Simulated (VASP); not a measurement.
# SiHC (P6_3mc) in VASP: further runs

Runs on SiHC. Level: PBE. Tasks: single point, relaxation of cell and atoms.

Everything below comes from runs of VASP 6.6.1. Logs are shortened: lines on timing, memory, paths and dates and some standing lists are left out, and cuts for length are marked.

## 1. The cell of the first run

Symmetry: P6_3mc, No. 186, hexagonal system. Conventional cell: a = 3.138 Å, b = 3.138 Å, c = 7.316 Å, α = 90.00°, β = 90.00°, γ = 120.00°. Si (site symmetry 3m) has 3 C at 1.88 Å and 3 H at 2.45 Å within 2.5 Å. Within 1.5 Å of H (site symmetry 3m) lie 1 C at 1.14 Å. C (site symmetry 3m) has 1 H at 1.14 Å within 1.5 Å.

## 2. Single point, PBE

The input, INCAR:

```
SYSTEM = SiHC
ALGO = Normal ; EDIFF = 1E-6
ENCUT = 600 ; GGA = PE
GGA_COMPAT = .FALSE. ; ISIF = 2
ISMEAR = 0 ; LASPH = .TRUE.
LCHARG = .FALSE. ; LREAL = .FALSE.
LWAVE = .FALSE. ; NBANDS = 30
NELM = 120 ; PREC = Accurate
SIGMA = 0.2
```

The input, KPOINTS:

```
k-points
0
G
  8 4 4
  0 0 0
```

The input, POSCAR:

```
SiHC
1.0
    3.1381530423      0.0000000000      0.0000000000
    0.0000000000      5.4354405113      0.0000000000
    0.0000000000      0.0000000000      7.3158114715
Si H C
4 4 4
Direct
    0.0000000000      0.0000000000      0.0471229887
    0.5000000000      0.5000000000      0.0471229887
    0.5000000000      0.5000000000      0.5471229887
    1.0000000000      0.0000000000      0.5471229887
    0.5000000000      0.1666666667      0.8206927932
    1.0000000000      0.6666666667      0.8206927932
    1.0000000000      0.3333333333      0.3206927932
    0.5000000000      0.8333333333      0.3206927932
    0.5000000000      0.1666666667      0.9768242081
    1.0000000000      0.6666666667      0.9768242081
    1.0000000000      0.3333333333      0.4768242081
    0.5000000000      0.8333333333      0.4768242081
```

Potentials or basis: VASP PAW PBE potentials, release 64 (Si, H, C).

Started as:

```console
cat potpaw_PBE.64/Si/POTCAR potpaw_PBE.64/H/POTCAR potpaw_PBE.64/C/POTCAR > POTCAR
mpirun -np 1 vasp_std > vasp.out
```

OUTCAR:

```text
SYSTEM = SiHC
   EDIFF = 1E-6
   ENCUT = 600
   GGA = PE
   ISIF = 2
   ISMEAR = 0
   LASPH = .TRUE.
   LREAL = .FALSE.
   NELM = 120
   PREC = Accurate

 ion  position               nearest neighbor table
   1  0.000  0.000  0.047-  10 1.88   9 1.88   9 1.88   2 3.14   2 3.14   2 3.14   2 3.14
   2  0.500  0.500  0.047-   9 1.88  10 1.88  10 1.88   1 3.14   1 3.14   1 3.14   1 3.14
   3  0.500  0.500  0.547-  12 1.88  11 1.88  11 1.88   4 3.14   4 3.14   4 3.14   4 3.14
   4  0.000  0.000  0.547-  11 1.88  12 1.88  12 1.88   3 3.14   3 3.14   3 3.14   3 3.14
   5  0.500  0.167  0.821-   9 1.14
   6  0.000  0.667  0.821-  10 1.14
   7  0.000  0.333  0.321-  11 1.14
   8  0.500  0.833  0.321-  12 1.14
   9  0.500  0.167  0.977-   5 1.14   2 1.88   1 1.88   1 1.88
  10  0.000  0.667  0.977-   6 1.14   1 1.88   2 1.88   2 1.88
  11  0.000  0.333  0.477-   7 1.14   4 1.88   3 1.88   3 1.88
  12  0.500  0.833  0.477-   8 1.14   3 1.88   4 1.88   4 1.88

  LATTYP: Found a simple orthorhombic cell.
 ALAT       =     3.1381530423
 B/A-ratio  =     1.7320508076
 C/A-ratio  =     2.3312475118

  Lattice vectors:

 A1 = (   3.1381530423,   0.0000000000,   0.0000000000)
 A2 = (   0.0000000000,   5.4354405113,   0.0000000000)
 A3 = (   0.0000000000,   0.0000000000,   7.3158114715)

Analysis of symmetry for initial positions (statically):
=====================================================================
 Subroutine PRICEL returns following result:

  LATTYP: Found a hexagonal cell.
 ALAT       =     3.1381530423
 C/A-ratio  =     2.3312475118

  Lattice vectors:

 A1 = (  -3.1381530423,  -0.0000000000,   0.0000000000)
 A2 = (   1.5690765211,  -2.7177202556,   0.0000000000)
 A3 = (   0.0000000000,   0.0000000000,   7.3158114715)

   2 primitive cells build up your supercell.

 Routine SETGRP: Setting up the symmetry group for a
 simple orthorhombic supercell.

 Subroutine GETGRP returns: Found  4 space group operations
 (whereof  2 operations were pure point group operations)
 out of a pool of  8 trial point group operations.

The static configuration has the point symmetry C_1h.
 The point group associated with its full space group is C_2v.

Analysis of symmetry for dynamics (positions and initial velocities):
=====================================================================
 Subroutine PRICEL returns following result:

  LATTYP: Found a hexagonal cell.
 ALAT       =     3.1381530423
 C/A-ratio  =     2.3312475118

  Lattice vectors:

 A1 = (  -3.1381530423,  -0.0000000000,   0.0000000000)
 A2 = (   1.5690765211,  -2.7177202556,   0.0000000000)
 A3 = (   0.0000000000,   0.0000000000,   7.3158114715)

   2 primitive cells build up your supercell.

 Routine SETGRP: Setting up the symmetry group for a
 simple orthorhombic supercell.

 Subroutine GETGRP returns: Found  4 space group operations
 (whereof  2 operations were pure point group operations)
 out of a pool of  8 trial point group operations.

The dynamic configuration has the point symmetry C_1h.
 The point group associated with its full space group is C_2v.

 Subroutine INISYM returns: Found  4 space group operations
 (whereof  2 operations are pure point group operations),
 and found     2 'primitive' translations

----------------------------------------------------------------------------------------

                                     Primitive cell

  volume of cell :      62.3938

  direct lattice vectors                    reciprocal lattice vectors
    -3.138153042 -0.000000000  0.000000000    -0.318658774 -0.183977729  0.000000000
     1.569076521 -2.717720256  0.000000000     0.000000000 -0.367955457  0.000000000
     0.000000000  0.000000000  7.315811472     0.000000000  0.000000000  0.136690236

  length of vectors
     3.138153042  3.138153042  7.315811472     0.367955457  0.367955457  0.136690236

  position of ions in fractional coordinates (direct lattice)
     0.000000000  0.000000000  0.047122989
     0.000000000  0.000000000  0.547122989
     0.333333333  0.666666667  0.820692793
     0.666666667  0.333333333  0.320692793
     0.333333333  0.666666667  0.976824208
     0.666666667  0.333333333  0.476824208

  ion indices of the primitive-cell ions
   primitive index   ion index
                 1           1
                 2           4
                 3           6
                 4           7
                 5          10
                 6          11

----------------------------------------------------------------------------------------

 KPOINTS: k-points

Automatic generation of k-mesh.
 Grid dimensions read from file:
 generate k-points for:    8    4    4

 Generating k-lattice:

  Cartesian coordinates                     Fractional coordinates (reciprocal lattice)
     0.039832347  0.000000000  0.000000000     0.125000000  0.000000000  0.000000000
     0.000000000  0.045994432  0.000000000     0.000000000  0.250000000  0.000000000
     0.000000000  0.000000000  0.034172559     0.000000000  0.000000000  0.250000000

  Length of vectors
     0.039832347  0.045994432  0.034172559

  Shift w.r.t. Gamma in fractional coordinates (k-lattice)
     0.000000000  0.000000000  0.000000000

 Subroutine IBZKPT returns following result:
 ===========================================

 Found     45 irreducible k-points:

 Following reciprocal coordinates:
            Coordinates               Weight
  0.000000  0.000000  0.000000      1.000000
  0.125000  0.000000  0.000000      2.000000
  0.250000  0.000000  0.000000      2.000000
  0.375000  0.000000  0.000000      2.000000
  0.500000  0.000000  0.000000      1.000000
  0.000000  0.250000  0.000000      2.000000
[... 16 lines left out ...]
  0.250000  0.250000  0.250000      8.000000
  0.375000  0.250000  0.250000      8.000000
 [... further k-points ...]
   k-points           NKPTS =     45   k-points in BZ     NKDIM =     45   number of bands    NBANDS=     30
   number of dos      NEDOS =    301   number of ions     NIONS =     12
   total plane-waves  NPLWV =  80640
   dimension x,y,z NGX =    28 NGY =   48 NGZ =   60
   dimension x,y,z NGXF=    56 NGYF=   96 NGZF=  120
   ions per type =               4   4   4
   NGX,Y,Z   is equivalent  to a cutoff of  14.83, 14.68, 13.63 a.u.
   NGXF,Y,Z  is equivalent  to a cutoff of  29.67, 29.36, 27.27 a.u.
 SYSTEM =  SiHC
   PREC   = accura    normal or accurate (medium, high low for compatibility)
   ISTART =      0    job   : 0-new  1-cont  2-samecut
   ICHARG =      2    charge: 1-file 2-atom 10-const
   ISPIN  =      1    spin polarized calculation?
   LNONCOLLINEAR =      F non collinear calculations
   LSORBIT =      F    spin-orbit coupling
   LASPH  =      T    aspherical Exc in radial PAW
   ENCUT  =  600.0 eV  44.10 Ry    6.64 a.u.   6.27 10.86 14.61*2*pi/ulx,y,z
   NELM   =    120;   NELMIN=  2; NELMDL= -5     # of ELM steps
   EDIFF  = 0.1E-05   stopping-criterion for ELM
   LREAL  =      F    real-space projection
   EDIFFG = 0.1E-04   stopping-criterion for IOM
   NSW    =      0    number of steps for IOM
   IBRION =     -1    ionic relax: 0-MD 1-quasi-New 2-CG
   NFREE  =      0    steps in history (QN), initial steepest desc. (CG)
   ISIF   =      2    stress and relaxation
   ISYM   =      2    0-nonsym 1-usesym 2-fastsym
   POTIM  = 0.5000    time-step for ionic-motion
   TEBEG  =    0.0;   TEEND  =   0.0 temperature during run
   PSTRESS=    0.0 pullay stress
   NELECT =      36.0000    total number of electrons
   NUPDOWN=      -1.0000    fix difference up-down
   EMIN   =  10.00;   EMAX   =-10.00  energy-range for DOS
   EFERMI =   0.00;   METHOD = LEGACY
   ISMEAR =     0;   SIGMA  =   0.20  broadening in eV -4-tet -1-fermi 0-gaus
   EFERMI_NEDOS =   21; number of points for ismear=-14 and -15
   IALGO  =     38    algorithm
   IMIX   =      4    mixing-type and parameters
     AMIX     =   0.40;   BMIX     =  1.00
     AMIX_MAG =   1.60;   BMIX_MAG =  1.00
  volume/ion in A,a.u.               =      10.40        70.18
  Fermi-wavevector in a.u.,A,eV,Ry     =   1.081729  2.044172 15.920694  1.170138
  Thomas-Fermi vector in A             =   2.217753
   LORBIT       =      0    0 simple, 1 ext, 2 COOP (PROOUT), +10 PAW based schemes
   GGA     = PE    functional components
   LHFCALC =     F    Hartree Fock is set to
   AEXX    =    0.0000 exact exchange contribution
   IVDW    =     0    specifies the selected vdW correction
   LEPSILON=     F    determine dielectric tensor
   LRPA    =     F    only Hartree local field effects (RPA)
 non-spin polarized calculation
 Gauss-broadening in eV      SIGMA  =   0.20
  energy-cutoff  :      600.00
  volume of cell :      124.79
 maximum number of plane-waves:      4192
 NGX is ok and might be reduce to    28
   NGX = 13   NGY = 21   NGZ = 29

 number of electron      36.0000004 magnetization

 Free energy of the ion-electron system (eV)
  ---------------------------------------------------
  ext. energy  EPLUGINS =         0.00000000
  ---------------------------------------------------
  free energy    TOTEN  =       -67.52010100 eV

  energy without entropy =      -67.44512139  energy(sigma->0) =      -67.48261119

 E-fermi :   5.6512     XC(G=0):  -9.9054

 val. band max:        5.6354588020   @ k =   0.3750   0.0000   0.5000
 cond. band min:       5.6888381157   @ k =   0.3750   0.2500   0.0000
 fundamental gap:      0.0533793137
 Fermi energy:         5.6512454193

 k-point     1 :       0.0000    0.0000    0.0000
  band No.  band energies     occupation
      1      -9.9196      2.00000
      2      -9.2676      2.00000
      3      -7.2534      2.00000
      4      -7.1131      2.00000
      5      -3.7560      2.00000
      6      -3.3133      2.00000
[... 22 lines left out ...]
     29      11.7623      0.00000
     30      11.7630      0.00000
[... 728 lines left out ...]
  band No.  band energies     occupation
      1      -8.1467      2.00000
      2      -7.7973      2.00000
      3      -7.0627      2.00000
      4      -6.9415      2.00000
      5      -2.9847      2.00000
      6      -2.7598      2.00000
[... 22 lines left out ...]
     29      12.2790      0.00000
     30      12.6453      0.00000

 [... further k-points ...]

------------------------ aborting loop because EDIFF is reached ----------------------------------------

  FORCE on cell =-STRESS in cart. coord.  units (eV):
  Direction    XX          YY          ZZ          XY          YZ          ZX
  --------------------------------------------------------------------------------------
  -------------------------------------------------------------------------------------
  Total       -0.1197569     -0.1203028     -0.0660591      0.0000000      0.0000000      0.0000000
  in kB       -1.5375875     -1.5445966     -0.8481489      0.0000000      0.0000000      0.0000000
  external PRESSURE =      -1.3101110 kB  Pullay stress =       0.0000000 kB

 VOLUME and BASIS-vectors are now :
 -----------------------------------------------------------------------------
  energy-cutoff  :      600.00
  volume of cell :      124.79
      direct lattice vectors                 reciprocal lattice vectors
     3.138153042  0.000000000  0.000000000     0.318658774  0.000000000  0.000000000
     0.000000000  5.435440511  0.000000000     0.000000000  0.183977729  0.000000000
     0.000000000  0.000000000  7.315811471     0.000000000  0.000000000  0.136690236

 POSITION                                       TOTAL-FORCE (eV/Angst)
 -----------------------------------------------------------------------------------
      0.00000      0.00000      0.34474         0.000000     -0.002693     -0.015612
      1.56908      2.71772      0.34474         0.000000     -0.002693     -0.015612
      1.56908      2.71772      4.00265         0.000000      0.002693     -0.015612
      0.00000      0.00000      4.00265        -0.000000      0.002693     -0.015612
      1.56908      0.90591      6.00403        -0.000000      0.015082     -0.049966
      0.00000      3.62363      6.00403        -0.000000      0.015082     -0.049966
      0.00000      1.81181      2.34613        -0.000000     -0.015082     -0.049966
      1.56908      4.52953      2.34613        -0.000000     -0.015082     -0.049966
      1.56908      0.90591      7.14626         0.000000      0.018771      0.065578
      0.00000      3.62363      7.14626        -0.000000      0.018771      0.065578
      0.00000      1.81181      3.48836        -0.000000     -0.018771      0.065578
      1.56908      4.52953      3.48836         0.000000     -0.018771      0.065578
 -----------------------------------------------------------------------------------
    total drift:                                0.000000     -0.000000      0.001635

  FREE ENERGIE OF THE ION-ELECTRON SYSTEM (eV)
  ---------------------------------------------------
  free  energy   TOTEN  =       -67.5201009961 eV

  energy  without entropy=      -67.4451213906  energy(sigma->0) =      -67.48261119
```

Run time: 6.5 min. Hardware: 1 thread of AMD EPYC 7R13, shared host; peak memory 0.33 GiB.

What came out:

* Free energy: -67.5201 eV
* Pressure: -0.1 GPa
* Largest force: 0.068 eV/Å
* Band gap on the k mesh: zero (bands 18 and 19 overlap by 0.86 eV)

Forces on the atoms (eV/Å):
```
Si   0.000 -0.003 -0.016
Si   0.000 -0.003 -0.016
Si   0.000  0.003 -0.016
Si   0.000  0.003 -0.016
H    0.000  0.015 -0.050
H    0.000  0.015 -0.050
H    0.000 -0.015 -0.050
H    0.000 -0.015 -0.050
C    0.000  0.019  0.066
C    0.000  0.019  0.066
C    0.000 -0.019  0.066
C    0.000 -0.019  0.066
```

(Continued in part 2 of 2.)
